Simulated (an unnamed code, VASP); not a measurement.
Two plane-wave programs on Ga3SbN2

```xyz
6
Lattice="4.1075 0.0000 0.0000 -2.0537 3.5572 0.0000 0.0000 0.0000 8.8507" Properties=species:S:1:pos:R:3 pbc="T T T"
Ga    2.0537    0.0000    4.4254
Ga   -1.0269    1.7786    4.4254
Ga    1.0269    1.7786    4.4254
Sb    0.0000    0.0000    0.0000
N     0.0000    0.0000    3.8071
N     0.0000    0.0000    5.0436
```

Alike in both runs: task relaxation of cell and atoms; functional PBE; k mesh 6 × 6 × 2; occupations gaussian, width 0.1 eV; no spin polarisation.

```csv
,VASP,unnamed code
version,VASP 6.6.1,unnamed code
potentials or method,"VASP PAW PBE potentials, release 64 (Ga_d, Sb, N), cutoff 600 eV","scalar-relativistic, plane waves, PAW"
valence electrons in the cell,54,64
```

The unnamed code gave:

- gap on the k mesh at the Fermi level, each at its own relaxed structure (eV): none
- relaxed volume (Å³/atom): 27.76
- relaxed length of the cell vector where the two differ most in proportion (Å): 5.757

Problem. What did VASP give for the same quantities?

Solution. gap on the k mesh at the Fermi level, each at its own relaxed structure (eV): none; relaxed volume (Å³/atom): 25.02; relaxed length of the cell vector where the two differ most in proportion (Å): 5.478.

A gap of «none» marks a metal or a gap that the smearing closes. One of these differences is far larger than is usual between the two programs; its cause wasn't traced. VASP's potentials hold 54 valence electrons a cell and the unnamed code's 64, so a difference there can come from the potentials and not from the codes.

Neither program's run includes spin-orbit coupling. Noted on VASP's run: the standard files for N, O and F lose accuracy on very short bonds; the volume moved by over 15 %.

Run times:

- unnamed code: 5.8 min of wall time on 1 thread of an AMD EPYC (Zen 3), started by `dft run input.yaml --threads 1 --pin off --max-ram 2560MiB --backend cpu --events-out ev --progress --plain --runs-dir out`.

Each time is that of a single run on a shared host, so it is rough. The unnamed code's time covers its whole relaxation, of 26 steps. The unnamed code was a development build.
